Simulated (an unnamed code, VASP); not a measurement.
# BC: VASP beside the unnamed code

```
B C
1.0
    -2.88207    2.88207    1.70030
     2.88207   -2.88207    1.70030
     2.88207    2.88207   -1.70030
B C
4 4
Direct
  0.78413 0.78413 0.00000
  0.53413 0.03413 0.50000
  0.21587 0.21587 0.00000
  0.96587 0.46587 0.50000
  0.64157 0.64157 0.28315
  0.35843 0.35843 0.71685
  0.39157 0.60843 0.50000
  0.10843 0.89157 0.50000
```

Alike in both runs: task relaxation of cell and atoms; functional PBE; k mesh 6 × 6 × 6; occupations gaussian, width 0.1 eV; no spin polarisation.

|  | VASP | unnamed code |
| --- | --- | --- |
| version | VASP 6.6.1 | unnamed code |
| potentials or method | VASP PAW PBE potentials, release 64 (B, C), cutoff 600 eV | scalar-relativistic, plane waves, PAW |
| valence electrons in the cell | 28 | 28 |

```tsv
	VASP	unnamed code	unnamed code less VASP
gap on the k mesh at the Fermi level, each at its own relaxed structure (eV)	none	none	-
relaxed volume (Å³/atom)	8.56	8.56	-0.003
relaxed length of the cell vector where the two differ most in proportion (Å)	4.784	4.784	-0.0005
```

A gap of «none» marks a metal or a gap that the smearing closes.

Noted on VASP's run: the volume moved by over 15 %.

Cost of the runs:

- unnamed code: 34 s of wall time on 1 thread of an Arm Neoverse V2, started by `dft run input.yaml --threads 1 --pin off --max-ram 2560MiB --backend cpu --events-out ev --progress --plain --runs-dir out`.

Each run was timed once on a shared host, so it is rough. The unnamed code's time covers its whole relaxation, of 9 steps. The unnamed code was a development build.
